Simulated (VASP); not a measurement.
# MgS (P6_3mc) in VASP: notebook

MgS is run at these levels: PBEsol; tasks: single point, relaxation of cell and atoms.

All numbers are computed with VASP 6.6.1; they aren't measurements. Logs are shortened: lines on timing, memory, paths and dates and some standing lists are left out, and cuts for length are marked.

### 1 The cell of the first run

The structure is hexagonal, space group P6_3mc (No. 186). Conventional cell: a = 4.025 Å, b = 4.025 Å, c = 6.427 Å, α = 90.00°, β = 90.00°, γ = 120.00°. Within 3.2 Å of Mg (site symmetry 3m) lie 4 S at 2.45 Å. Within 3.2 Å of S (site symmetry 3m) lie 4 Mg at 2.45 Å.

### 2 Single point, PBEsol

Contents of INCAR:

```
ALGO = Normal
EDIFF = 1E-6
ENCUT = 520
GGA = PS
ISIF = 2
ISMEAR = 0
LASPH = T
LCHARG = T
LELF = T
LREAL = F
LVHAR = T
LWAVE = F
NBANDS = 16
NELM = 60
PREC = Accurate
SIGMA = 0.02
```

Contents of KPOINTS:

```
k-points
0
Gamma
  6 6 4
```

Contents of POSCAR:

```
MgS
1.0
    4.0251439075      0.0000000000      0.0000000000
   -2.0125719538      3.4858768778      0.0000000000
    0.0000000000      0.0000000000      6.4267493170
Mg S
2 2
Direct
    0.6666666667      0.3333333333      0.4967203077
    0.3333333333      0.6666666667     -0.0032796923
    0.6666666667      0.3333333333      0.8782806923
    0.3333333333      0.6666666667      0.3782806923
```

Potentials or basis: VASP PAW PBE potentials, release 64 (Mg, S).

Run with:

```bash
$ cat potpaw_PBE.64/Mg/POTCAR potpaw_PBE.64/S/POTCAR > POTCAR
$ mpirun -np 1 vasp_std > vasp.out
```

OUTCAR:

```text
EDIFF = 1E-6
   ENCUT = 520
   GGA = PS
   ISIF = 2
   ISMEAR = 0
   LASPH = T
   LREAL = F
   NELM = 60
   PREC = Accurate

 ion  position               nearest neighbor table
   1  0.667  0.333  0.497-   4 2.45   4 2.45   4 2.45   3 2.45
   2  0.333  0.667  0.997-   3 2.45   3 2.45   3 2.45   4 2.45
   3  0.667  0.333  0.878-   2 2.45   2 2.45   2 2.45   1 2.45
   4  0.333  0.667  0.378-   1 2.45   1 2.45   1 2.45   2 2.45

  LATTYP: Found a hexagonal cell.
 ALAT       =     4.0251439075
 C/A-ratio  =     1.5966508191

  Lattice vectors:

 A1 = (   4.0251439075,   0.0000000000,   0.0000000000)
 A2 = (  -2.0125719538,   3.4858768778,   0.0000000000)
 A3 = (   0.0000000000,   0.0000000000,   6.4267493170)

Analysis of symmetry for initial positions (statically):
=====================================================================
 Subroutine PRICEL returns:
 Original cell was already a primitive cell.

 Routine SETGRP: Setting up the symmetry group for a
 hexagonal supercell.

 Subroutine GETGRP returns: Found 12 space group operations
 (whereof  6 operations were pure point group operations)
 out of a pool of 24 trial point group operations.

The static configuration has the point symmetry C_3v.
 The point group associated with its full space group is C_6v.

Analysis of symmetry for dynamics (positions and initial velocities):
=====================================================================
 Subroutine PRICEL returns:
 Original cell was already a primitive cell.

 Routine SETGRP: Setting up the symmetry group for a
 hexagonal supercell.

 Subroutine GETGRP returns: Found 12 space group operations
 (whereof  6 operations were pure point group operations)
 out of a pool of 24 trial point group operations.

The dynamic configuration has the point symmetry C_3v.
 The point group associated with its full space group is C_6v.

 Subroutine INISYM returns: Found 12 space group operations
 (whereof  6 operations are pure point group operations),
 and found     1 'primitive' translations

----------------------------------------------------------------------------------------

                                     Primitive cell

  volume of cell :      90.1747

  direct lattice vectors                    reciprocal lattice vectors
     4.025143908  0.000000000  0.000000000     0.248438322  0.143435932  0.000000000
    -2.012571954  3.485876878  0.000000000     0.000000000  0.286871865  0.000000000
     0.000000000  0.000000000  6.426749317     0.000000000  0.000000000  0.155599659

  length of vectors
     4.025143908  4.025143908  6.426749317     0.286871865  0.286871865  0.155599659

  position of ions in fractional coordinates (direct lattice)
     0.666666667  0.333333333  0.496720308
     0.333333333  0.666666667  0.996720308
     0.666666667  0.333333333  0.878280692
     0.333333333  0.666666667  0.378280692

  ion indices of the primitive-cell ions
   primitive index   ion index
                 1           1
                 2           2
                 3           3
                 4           4

----------------------------------------------------------------------------------------

 KPOINTS: k-points

Automatic generation of k-mesh.
 Grid dimensions read from file:
 generate k-points for:    6    6    4

 Generating k-lattice:

  Cartesian coordinates                     Fractional coordinates (reciprocal lattice)
     0.041406387  0.023905989  0.000000000     0.166666667 -0.000000000  0.000000000
     0.000000000  0.047811977  0.000000000     0.000000000  0.166666667  0.000000000
     0.000000000  0.000000000  0.038899915     0.000000000  0.000000000  0.250000000

  Length of vectors
     0.047811977  0.047811977  0.038899915

  Shift w.r.t. Gamma in fractional coordinates (k-lattice)
     0.000000000  0.000000000  0.000000000

 Subroutine IBZKPT returns following result:
 ===========================================

 Found     21 irreducible k-points:

 Following reciprocal coordinates:
            Coordinates               Weight
  0.000000  0.000000  0.000000      1.000000
  0.166667  0.000000  0.000000      6.000000
  0.333333  0.000000  0.000000      6.000000
  0.500000  0.000000  0.000000      3.000000
  0.166667  0.166667  0.000000      6.000000
  0.333333  0.166667  0.000000     12.000000
[... 13 lines left out ...]
  0.333333  0.166667  0.500000     12.000000
  0.333333  0.333333  0.500000      2.000000
   k-points           NKPTS =     21   k-points in BZ     NKDIM =     21   number of bands    NBANDS=     16
   number of dos      NEDOS =    301   number of ions     NIONS =      4
   total plane-waves  NPLWV =  43200
   dimension x,y,z NGX =    30 NGY =   30 NGZ =   48
   dimension x,y,z NGXF=    60 NGYF=   60 NGZF=   96
   ions per type =               2   2
   NGX,Y,Z   is equivalent  to a cutoff of  12.39, 12.39, 12.42 a.u.
   NGXF,Y,Z  is equivalent  to a cutoff of  24.78, 24.78, 24.83 a.u.
 SYSTEM =  unknown system
   PREC   = accura    normal or accurate (medium, high low for compatibility)
   ISTART =      0    job   : 0-new  1-cont  2-samecut
   ICHARG =      2    charge: 1-file 2-atom 10-const
   ISPIN  =      1    spin polarized calculation?
   LNONCOLLINEAR =      F non collinear calculations
   LSORBIT =      F    spin-orbit coupling
   LASPH  =      T    aspherical Exc in radial PAW
   ENCUT  =  520.0 eV  38.22 Ry    6.18 a.u.   7.48  7.48 11.95*2*pi/ulx,y,z
   NELM   =     60;   NELMIN=  2; NELMDL= -5     # of ELM steps
   EDIFF  = 0.1E-05   stopping-criterion for ELM
   LREAL  =      F    real-space projection
   EDIFFG = 0.1E-04   stopping-criterion for IOM
   NSW    =      0    number of steps for IOM
   IBRION =     -1    ionic relax: 0-MD 1-quasi-New 2-CG
   NFREE  =      0    steps in history (QN), initial steepest desc. (CG)
   ISIF   =      2    stress and relaxation
   ISYM   =      2    0-nonsym 1-usesym 2-fastsym
   POTIM  = 0.5000    time-step for ionic-motion
   TEBEG  =    0.0;   TEEND  =   0.0 temperature during run
   PSTRESS=    0.0 pullay stress
   NELECT =      16.0000    total number of electrons
   NUPDOWN=      -1.0000    fix difference up-down
   EMIN   =  10.00;   EMAX   =-10.00  energy-range for DOS
   EFERMI =   0.00;   METHOD = LEGACY
   ISMEAR =     0;   SIGMA  =   0.02  broadening in eV -4-tet -1-fermi 0-gaus
   EFERMI_NEDOS =   21; number of points for ismear=-14 and -15
   IALGO  =     38    algorithm
   IMIX   =      4    mixing-type and parameters
     AMIX     =   0.40;   BMIX     =  1.00
     AMIX_MAG =   1.60;   BMIX_MAG =  1.00
  volume/ion in A,a.u.               =      22.54       152.13
  Fermi-wavevector in a.u.,A,eV,Ry     =   0.919927  1.738409 11.514136  0.846265
  Thomas-Fermi vector in A             =   2.045175
   LORBIT       =      0    0 simple, 1 ext, 2 COOP (PROOUT), +10 PAW based schemes
   GGA     = PS    functional components
   LHFCALC =     F    Hartree Fock is set to
   AEXX    =    0.0000 exact exchange contribution
   IVDW    =     0    specifies the selected vdW correction
   LEPSILON=     F    determine dielectric tensor
   LRPA    =     F    only Hartree local field effects (RPA)
 non-spin polarized calculation
 Gauss-broadening in eV      SIGMA  =   0.02
  energy-cutoff  :      520.00
  volume of cell :       90.17
 maximum number of plane-waves:      2450
 NGX is ok and might be reduce to    30
   NGX = 15   NGY = 15   NGZ = 23

 number of electron      16.0000003 magnetization

 Free energy of the ion-electron system (eV)
  ---------------------------------------------------
  ext. energy  EPLUGINS =         0.00000000
  ---------------------------------------------------
  free energy    TOTEN  =       -17.87216532 eV

  energy without entropy =      -17.87216532  energy(sigma->0) =      -17.87216532

 E-fermi :   1.2801     XC(G=0):  -8.5916

 val. band max:        1.1519325939   @ k =   0.0000   0.0000   0.0000
 cond. band min:       4.4686104885   @ k =   0.0000   0.0000   0.0000
 fundamental gap:      3.3166778947
 Fermi energy:         1.2800879435

 k-point     1 :       0.0000    0.0000    0.0000
  band No.  band energies     occupation
      1     -10.2602      2.00000
      2      -9.5099      2.00000
      3      -2.1370      2.00000
      4       0.5936      2.00000
      5       0.5936      2.00000
      6       1.0183      2.00000
[... 8 lines left out ...]
     15       9.6171      0.00000
     16      10.1461      0.00000

 k-point     2 :       0.1667    0.0000    0.0000
  band No.  band energies     occupation
      1     -10.1239      2.00000
      2      -9.4446      2.00000
      3      -1.9197      2.00000
      4      -0.1901      2.00000
      5       0.2112      2.00000
      6       0.3822      2.00000
[... 8 lines left out ...]
     15       9.7488      0.00000
     16       9.8005      0.00000

 k-point     3 :       0.3333    0.0000    0.0000
  band No.  band energies     occupation
      1      -9.7989      2.00000
      2      -9.3354      2.00000
      3      -1.4841      2.00000
      4      -1.2397      2.00000
      5      -0.8529      2.00000
      6       0.0486      2.00000
[... 8 lines left out ...]
     15       9.7269      0.00000
     16      11.2322      0.00000

 k-point     4 :       0.5000    0.0000    0.0000
  band No.  band energies     occupation
      1      -9.5739      2.00000
      2      -9.3253      2.00000
      3      -1.9067      2.00000
      4      -1.3203      2.00000
      5      -0.7669      2.00000
      6      -0.0931      2.00000
[... 8 lines left out ...]
     15      10.1526      0.00000
     16      12.1427      0.00000
[... 267 lines left out ...]
 k-point    19 :       0.1667    0.1667    0.5000
  band No.  band energies     occupation
      1      -9.6365      2.00000
      2      -9.6365      2.00000
      3      -1.3497      2.00000
      4      -1.3497      2.00000
      5       0.1119      2.00000
      6       0.1119      2.00000
[... 8 lines left out ...]
     15       9.9934      0.00000
     16       9.9934      0.00000

 k-point    20 :       0.3333    0.1667    0.5000
  band No.  band energies     occupation
      1      -9.4487      2.00000
      2      -9.4487      2.00000
      3      -1.8031      2.00000
      4      -1.8031      2.00000
      5      -0.3060      2.00000
      6      -0.3060      2.00000
[... 8 lines left out ...]
     15      10.4753      0.00000
     16      10.4753      0.00000

 k-point    21 :       0.3333    0.3333    0.5000
  band No.  band energies     occupation
      1      -9.3841      2.00000
      2      -9.3841      2.00000
      3      -1.6826      2.00000
      4      -1.6826      2.00000
      5      -0.8808      2.00000
      6      -0.8808      2.00000
[... 8 lines left out ...]
     15      10.3770      0.00000
     16      10.3770      0.00000

------------------------ aborting loop because EDIFF is reached ----------------------------------------

  FORCE on cell =-STRESS in cart. coord.  units (eV):
  Direction    XX          YY          ZZ          XY          YZ          ZX
  --------------------------------------------------------------------------------------
  -------------------------------------------------------------------------------------
  Total       -0.0391421     -0.0391421     -0.0443217      0.0000000     -0.0000000      0.0000000
  in kB       -0.6954555     -0.6954555     -0.7874852      0.0000000     -0.0000000      0.0000000
  external PRESSURE =      -0.7261321 kB  Pullay stress =       0.0000000 kB

 VOLUME and BASIS-vectors are now :
 -----------------------------------------------------------------------------
  energy-cutoff  :      520.00
  volume of cell :       90.17
      direct lattice vectors                 reciprocal lattice vectors
     4.025143908  0.000000000  0.000000000     0.248438322  0.143435932  0.000000000
    -2.012571954  3.485876878  0.000000000     0.000000000  0.286871865  0.000000000
     0.000000000  0.000000000  6.426749317     0.000000000  0.000000000  0.155599659

 POSITION                                       TOTAL-FORCE (eV/Angst)
 -----------------------------------------------------------------------------------
      2.01257      1.16196      3.19230        -0.000000     -0.000000     -0.006519
     -0.00000      2.32392      6.40567        -0.000000     -0.000000     -0.006519
      2.01257      1.16196      5.64449         0.000000      0.000000      0.006519
     -0.00000      2.32392      2.43112         0.000000     -0.000000      0.006519
 -----------------------------------------------------------------------------------
    total drift:                               -0.000000      0.000000      0.000221

  FREE ENERGIE OF THE ION-ELECTRON SYSTEM (eV)
  ---------------------------------------------------
  free  energy   TOTEN  =       -17.8721653234 eV

  energy  without entropy=      -17.8721653234  energy(sigma->0) =      -17.87216532
```

Run time: 24 s. Hardware: 1 thread of Intel Xeon Platinum 8375C at 2.90GHz (Ice Lake), shared host; peak memory 0.2 GiB.

What came out:

```
Free energy            : -17.8722 eV
Pressure               : -0.1 GPa
Largest force          : 0.007 eV/Å
Band gap on the k mesh : 3.32 eV, direct
```

Forces on the atoms (eV/Å):
```
Mg   0.000  0.000 -0.007
Mg   0.000  0.000 -0.007
S    0.000  0.000  0.007
S    0.000  0.000  0.007
```

Levels at points of the mesh, in eV from the valence-band top:
```csv
k point,band 6,band 7,band 8,band 9,band 10,band 11
"(0.00, 0.00, 0.00)",-0.13,-0.13,0.00,3.32,4.61,7.43
"(0.50, 0.00, 0.00)",-1.24,-0.96,-0.45,4.61,5.07,5.71
"(0.00, 0.00, 0.50)",-0.35,-0.35,-0.35,4.82,4.82,7.53
"(0.50, 0.00, 0.50)",-0.89,-0.82,-0.82,4.51,4.51,6.22
```

Caveat: the PAW data sets were made with another functional, which shifts forces and pressure a little. As with any semilocal functional, this PBEsol gap is likely too small.

(Continued in part 2 of 2.)
